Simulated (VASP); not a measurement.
# CaH2O2 (P-3m1) in VASP: single point with PBE+D3(BJ)

Aim: the single point of CaH2O2 with PBE+D3(BJ).

All numbers are computed with VASP 6.6.1; they aren't measurements. Logs are shortened: lines on timing, memory, paths and dates and some standing lists are left out, and cuts for length are marked.

**1. The cell of the first run**

It takes space group P-3m1 (No. 164, trigonal). The conventional cell has a = 3.586 Å, b = 3.586 Å, c = 4.778 Å, α = 90.00°, β = 90.00°, γ = 120.00°. Ca (site symmetry -3m) has 6 O at 2.37 Å and 6 H at 2.96 Å within 3.1 Å. Within 1.3 Å of H (site symmetry 3m) lie 1 O at 0.97 Å. Within 1.3 Å of O (site symmetry 3m) lie 1 H at 0.97 Å.

**2. Single point, PBE+D3(BJ)**

The input, POSCAR:

```
CaH2O2
1.0
    3.5861405520      0.0000000000      0.0000000000
   -1.7930702760      3.1056888196      0.0000000000
    0.0000000000      0.0000000000      4.7782222287
Ca H O
1 2 2
Direct
    0.0000000000      0.0000000000      0.0000000000
    0.3333333333      0.6666666667      0.5572948015
    0.6666666667      0.3333333333      0.4427051985
    0.3333333333      0.6666666667      0.7604656085
    0.6666666667      0.3333333333      0.2395343915
```

The input, INCAR.step1:

```
  PREC = Accurate
  ENCUT = 520
  EDIFF = 1E-6
  ISMEAR = 0
  SIGMA = 0.02
  LREAL = F
  LASPH = T
  NELM = 100
  ALGO = Fast
  ISIF = 2
  LWAVE = F
  LCHARG = T
  GGA = PE
  IVDW = 12
  NBANDS = 20
```

The input, KPOINTS.step1:

```
Automatic mesh
0
Gamma
  9 9 6
```

The input, INCAR.step2:

```
  PREC = Accurate
  ENCUT = 520
  EDIFF = 1E-6
  ISMEAR = -5
  SIGMA = 0.02
  LREAL = F
  LASPH = T
  NELM = 100
  ALGO = Fast
  ISIF = 2
  LWAVE = F
  LCHARG = F
  GGA = PE
  IVDW = 12
  LORBIT = 10
  NBANDS = 20
  NEDOS = 2001
  ICHARG = 11
```

The input, KPOINTS.step2:

```
Automatic mesh
0
Gamma
  14 14 9
```

Potentials or basis: VASP PAW PBE potentials, release 64 (Ca_sv, H, O).

On the command line:

```console
$ cat potpaw_PBE.64/Ca_sv/POTCAR potpaw_PBE.64/H/POTCAR potpaw_PBE.64/O/POTCAR > POTCAR
$ cp INCAR.step1 INCAR
$ cp KPOINTS.step1 KPOINTS
$ mpirun -np 1 vasp_std > vasp.out
$ cp INCAR.step2 INCAR
$ cp KPOINTS.step2 KPOINTS
$ mpirun -np 1 vasp_std > vasp.out
```

OUTCAR:

```text
PREC = Accurate
   ENCUT = 520
   EDIFF = 1E-6
   ISMEAR = -5
   LREAL = F
   LASPH = T
   NELM = 100
   ISIF = 2
   GGA = PE
   IVDW = 12
   LORBIT = 10
   ICHARG = 11
 IVDW          = 12

 ion  position               nearest neighbor table
   1  0.000  0.000  0.000-   4 2.37   5 2.37   5 2.37   4 2.37   5 2.37   4 2.37
   2  0.333  0.667  0.557-   4 0.97
   3  0.667  0.333  0.443-   5 0.97
   4  0.333  0.667  0.760-   2 0.97   1 2.37   1 2.37   1 2.37
   5  0.667  0.333  0.240-   3 0.97   1 2.37   1 2.37   1 2.37

  LATTYP: Found a hexagonal cell.
 ALAT       =     3.5861405520
 C/A-ratio  =     1.3324135402

  Lattice vectors:

 A1 = (   3.5861405520,   0.0000000000,   0.0000000000)
 A2 = (  -1.7930702760,   3.1056888196,   0.0000000000)
 A3 = (   0.0000000000,   0.0000000000,   4.7782222287)

Analysis of symmetry for initial positions (statically):
=====================================================================
 Subroutine PRICEL returns:
 Original cell was already a primitive cell.

 Routine SETGRP: Setting up the symmetry group for a
 hexagonal supercell.

 Subroutine GETGRP returns: Found 12 space group operations
 (whereof 12 operations were pure point group operations)
 out of a pool of 24 trial point group operations.

The static configuration has the point symmetry D_3d.

Analysis of symmetry for dynamics (positions and initial velocities):
=====================================================================
 Subroutine PRICEL returns:
 Original cell was already a primitive cell.

 Routine SETGRP: Setting up the symmetry group for a
 hexagonal supercell.

 Subroutine GETGRP returns: Found 12 space group operations
 (whereof 12 operations were pure point group operations)
 out of a pool of 24 trial point group operations.

The dynamic configuration has the point symmetry D_3d.

 Subroutine INISYM returns: Found 12 space group operations
 (whereof 12 operations are pure point group operations),
 and found     1 'primitive' translations

----------------------------------------------------------------------------------------

                                     Primitive cell

  volume of cell :      53.2171

  direct lattice vectors                    reciprocal lattice vectors
     3.586140552  0.000000000  0.000000000     0.278851313  0.160994880  0.000000000
    -1.793070276  3.105688820  0.000000000     0.000000000  0.321989761  0.000000000
     0.000000000  0.000000000  4.778222229     0.000000000  0.000000000  0.209282857

  length of vectors
     3.586140552  3.586140552  4.778222229     0.321989761  0.321989761  0.209282857

  position of ions in fractional coordinates (direct lattice)
     0.000000000  0.000000000  0.000000000
     0.333333333  0.666666667  0.557294801
     0.666666667  0.333333333  0.442705199
     0.333333333  0.666666667  0.760465608
     0.666666667  0.333333333  0.239534392

  ion indices of the primitive-cell ions
   primitive index   ion index
                 1           1
                 2           2
                 3           3
                 4           4
                 5           5

----------------------------------------------------------------------------------------

 KPOINTS: Automatic mesh

Automatic generation of k-mesh.
 Grid dimensions read from file:
 generate k-points for:   14   14    9

 Generating k-lattice:

  Cartesian coordinates                     Fractional coordinates (reciprocal lattice)
     0.019917951  0.011499634  0.000000000     0.071428571 -0.000000000  0.000000000
     0.000000000  0.022999269  0.000000000     0.000000000  0.071428571  0.000000000
     0.000000000  0.000000000  0.023253651     0.000000000  0.000000000  0.111111111

  Length of vectors
     0.022999269  0.022999269  0.023253651

  Shift w.r.t. Gamma in fractional coordinates (k-lattice)
     0.000000000  0.000000000  0.000000000

 TETIRR: Found   2581 inequivalent tetrahedra from    10584

 Subroutine IBZKPT returns following result:
 ===========================================

 Found    184 irreducible k-points:

 Following reciprocal coordinates:
            Coordinates               Weight
  0.000000  0.000000  0.000000      1.000000
  0.071429 -0.000000  0.000000      6.000000
  0.142857  0.000000  0.000000      6.000000
  0.214286  0.000000  0.000000      6.000000
  0.285714  0.000000  0.000000      6.000000
  0.357143  0.000000  0.000000      6.000000
[... 16 lines left out ...]
  0.285714  0.285714  0.000000      6.000000
  0.357143  0.285714  0.000000      6.000000
 [... further k-points ...]
   k-points           NKPTS =    184   k-points in BZ     NKDIM =    184   number of bands    NBANDS=     20
   number of dos      NEDOS =   2001   number of ions     NIONS =      5
   total plane-waves  NPLWV =  28224
   dimension x,y,z NGX =    28 NGY =   28 NGZ =   36
   dimension x,y,z NGXF=    56 NGYF=   56 NGZF=   72
   ions per type =               1   2   2
   NGX,Y,Z   is equivalent  to a cutoff of  12.98, 12.98, 12.53 a.u.
   NGXF,Y,Z  is equivalent  to a cutoff of  25.96, 25.96, 25.05 a.u.
 SYSTEM =  unknown system
   PREC   = accura    normal or accurate (medium, high low for compatibility)
   ISTART =      0    job   : 0-new  1-cont  2-samecut
   ICHARG =     11    charge: 1-file 2-atom 10-const
   ISPIN  =      1    spin polarized calculation?
   LNONCOLLINEAR =      F non collinear calculations
   LSORBIT =      F    spin-orbit coupling
   LASPH  =      T    aspherical Exc in radial PAW
   ENCUT  =  520.0 eV  38.22 Ry    6.18 a.u.   6.67  6.67  8.88*2*pi/ulx,y,z
   NELM   =    100;   NELMIN=  2; NELMDL=  0     # of ELM steps
   EDIFF  = 0.1E-05   stopping-criterion for ELM
   LREAL  =      F    real-space projection
   EDIFFG = 0.1E-04   stopping-criterion for IOM
   NSW    =      0    number of steps for IOM
   IBRION =     -1    ionic relax: 0-MD 1-quasi-New 2-CG
   NFREE  =      0    steps in history (QN), initial steepest desc. (CG)
   ISIF   =      2    stress and relaxation
   ISYM   =      2    0-nonsym 1-usesym 2-fastsym
   POTIM  = 0.5000    time-step for ionic-motion
   TEBEG  =    0.0;   TEEND  =   0.0 temperature during run
   PSTRESS=    0.0 pullay stress
   NELECT =      24.0000    total number of electrons
   NUPDOWN=      -1.0000    fix difference up-down
   EMIN   =  10.00;   EMAX   =-10.00  energy-range for DOS
   EFERMI =   0.00;   METHOD = LEGACY
   ISMEAR =    -5;   SIGMA  =   0.02  broadening in eV -4-tet -1-fermi 0-gaus
   EFERMI_NEDOS =   21; number of points for ismear=-14 and -15
   IALGO  =     68    algorithm
   IMIX   =      4    mixing-type and parameters
     AMIX     =   0.40;   BMIX     =  1.00
     AMIX_MAG =   1.60;   BMIX_MAG =  1.00
  volume/ion in A,a.u.               =      10.64        71.83
  Fermi-wavevector in a.u.,A,eV,Ry     =   1.255436  2.372431 21.444422  1.576121
  Thomas-Fermi vector in A             =   2.389193
   LORBIT       =     10    0 simple, 1 ext, 2 COOP (PROOUT), +10 PAW based schemes
   GGA     = PE    functional components
   LHFCALC =     F    Hartree Fock is set to
   AEXX    =    0.0000 exact exchange contribution
   IVDW    =    12    specifies the selected vdW correction
   LEPSILON=     F    determine dielectric tensor
   LRPA    =     F    only Hartree local field effects (RPA)
 non-spin polarized calculation
 RMM-DIIS sequential band-by-band and
 Fermi weights with tetrahedron method with Bloechl corrections
  energy-cutoff  :      520.00
  volume of cell :       53.22
 maximum number of plane-waves:      1464
 NGX is ok and might be reduce to    28

 number of electron      23.9999999 magnetization

 Free energy of the ion-electron system (eV)
  ---------------------------------------------------
  ext. energy  EPLUGINS =         0.00000000
  ---------------------------------------------------
  free energy    TOTEN  =       -28.04513665 eV

  energy without entropy =      -28.04513665  energy(sigma->0) =      -28.04513665

 E-fermi :  -0.1236     XC(G=0):  -9.1361

 val. band max:       -0.1479070066   @ k =   0.0000   0.0000   0.0000
 cond. band min:       4.1545563419   @ k =   0.0000   0.0000   0.0000
 fundamental gap:      4.3024633484
 Fermi energy:        -0.1236125891

 k-point     1 :       0.0000    0.0000    0.0000
  band No.  band energies     occupation
      1     -37.2623      2.00000
      2     -18.7964      2.00000
      3     -18.1663      2.00000
      4     -18.1663      2.00000
      5     -17.5756      2.00000
      6     -16.3209      2.00000
[... 12 lines left out ...]
     19       9.5413      0.00000
     20      13.1650      0.00000

 k-point     2 :       0.0714   -0.0000    0.0000
  band No.  band energies     occupation
      1     -37.2604      2.00000
      2     -18.7807      2.00000
      3     -18.2656      2.00000
      4     -18.1704      2.00000
      5     -17.4743      2.00000
      6     -16.3461      2.00000
[... 12 lines left out ...]
     19       9.6196      0.00000
     20      13.1782      0.00000

 k-point     3 :       0.1429    0.0000    0.0000
  band No.  band energies     occupation
      1     -37.2549      2.00000
      2     -18.7376      2.00000
      3     -18.4564      2.00000
      4     -18.1817      2.00000
      5     -17.2767      2.00000
      6     -16.4162      2.00000
[... 12 lines left out ...]
     19       9.9273      0.00000
     20      13.2346      0.00000

 k-point     4 :       0.2143    0.0000    0.0000
  band No.  band energies     occupation
      1     -37.2470      2.00000
      2     -18.7196      2.00000
      3     -18.6002      2.00000
      4     -18.1981      2.00000
      5     -17.0824      2.00000
      6     -16.5118      2.00000
[... 12 lines left out ...]
     19      10.4222      0.00000
     20      13.1288      0.00000

 k-point     5 :       0.2857    0.0000    0.0000
  band No.  band energies     occupation
      1     -37.2381      2.00000
      2     -18.8596      2.00000
      3     -18.5417      2.00000
      4     -18.2161      2.00000
      5     -16.9571      2.00000
      6     -16.5835      2.00000
[... 12 lines left out ...]
     19      10.7665      0.00000
     20      12.7457      0.00000
[... 353 lines left out ...]
      6     -16.6347      2.00000
[... 12 lines left out ...]
     19      10.7721      0.00000
     20      12.2589      0.00000

 k-point    22 :       0.3571    0.2143    0.0000
  band No.  band energies     occupation
      1     -37.2197      2.00000
      2     -18.9555      2.00000
      3     -18.5573      2.00000
      4     -18.3282      2.00000
      5     -16.8183      2.00000
      6     -16.5835      2.00000
[... 12 lines left out ...]
     19      10.8319      0.00000
     20      12.1605      0.00000

 k-point    23 :       0.2857    0.2857    0.0000
  band No.  band energies     occupation
      1     -37.2192      2.00000
      2     -18.8963      2.00000
      3     -18.6415      2.00000
      4     -18.3262      2.00000
      5     -16.7399      2.00000
      6     -16.6401      2.00000
[... 12 lines left out ...]
     19      10.7813      0.00000
     20      12.0996      0.00000

 k-point    24 :       0.3571    0.2857    0.0000
  band No.  band energies     occupation
      1     -37.2180      2.00000
      2     -18.8572      2.00000
      3     -18.7020      2.00000
      4     -18.3239      2.00000
      5     -16.7268      2.00000
      6     -16.6392      2.00000
[... 12 lines left out ...]
     19      10.7895      0.00000
     20      12.0475      0.00000

 [... further k-points ...]

------------------------ aborting loop because EDIFF is reached ----------------------------------------

 Edisp (eV)   -0.60502

 E8    (eV) :    -0.2253

  FORCE on cell =-STRESS in cart. coord.  units (eV):
  Direction    XX          YY          ZZ          XY          YZ          ZX
  --------------------------------------------------------------------------------------
  -------------------------------------------------------------------------------------
  Total       0.05863     0.05863     0.25165     0.00000     0.00000     0.00000
  in kB       1.76502     1.76502     7.57637     0.00000     0.00000     0.00000
  external pressure =        3.70 kB  Pullay stress =        0.00 kB

 VOLUME and BASIS-vectors are now :
 -----------------------------------------------------------------------------
  energy-cutoff  :      520.00
  volume of cell :       53.22
      direct lattice vectors                 reciprocal lattice vectors
     3.586140552  0.000000000  0.000000000     0.278851313  0.160994880  0.000000000
    -1.793070276  3.105688820  0.000000000     0.000000000  0.321989761  0.000000000
     0.000000000  0.000000000  4.778222229     0.000000000  0.000000000  0.209282857

 POSITION                                       TOTAL-FORCE (eV/Angst)
 -----------------------------------------------------------------------------------
      0.00000      0.00000      0.00000        -0.000000      0.000000      0.000000
     -0.00000      2.07046      2.66288        -0.000000      0.000000     -0.125069
      1.79307      1.03523      2.11534        -0.000000     -0.000000      0.125069
     -0.00000      2.07046      3.63367         0.000000     -0.000000      0.071371
      1.79307      1.03523      1.14455         0.000000      0.000000     -0.071371
 -----------------------------------------------------------------------------------
    total drift:                               -0.000000      0.000000     -0.000000

  FREE ENERGIE OF THE ION-ELECTRON SYSTEM (eV)
  ---------------------------------------------------
  free  energy   TOTEN  =       -28.6501547034 eV

  energy  without entropy=      -28.6501547034  energy(sigma->0) =      -28.65015470

 total charge

# of ion       s       p       d       tot
------------------------------------------
    1        2.034   5.879   0.252   8.165
    2        0.623   0.127   0.000   0.750
    3        0.623   0.127   0.000   0.750
    4        1.553   3.573   0.000   5.127
    5        1.553   3.573   0.000   5.127
--------------------------------------------------
tot          6.386  13.281   0.252  19.920
```

Wall time 2.6 min (1 thread of Intel Xeon 6975P-C (Granite Rapids), shared host); peak memory 0.32 GiB.

What came out:

| Property | Result |
| --- | --- |
| Valence electrons inside the program's atomic spheres | Ca 8.16; H 0.75; O 5.13 |
| Dispersion energy per atom | -0.121 eV |

Levels at points of the mesh, in eV from the valence-band top:
```
           k point  band 9  band 10  band 11  band 12  band 13  band 14  band 15  band 16
(0.00, 0.00, 0.00)   -1.17    -1.17     0.00     0.00     4.30     7.52     7.95     7.95
(0.50, 0.00, 0.00)   -1.98    -0.84    -0.75    -0.61     5.96     7.34     7.79     9.09
```
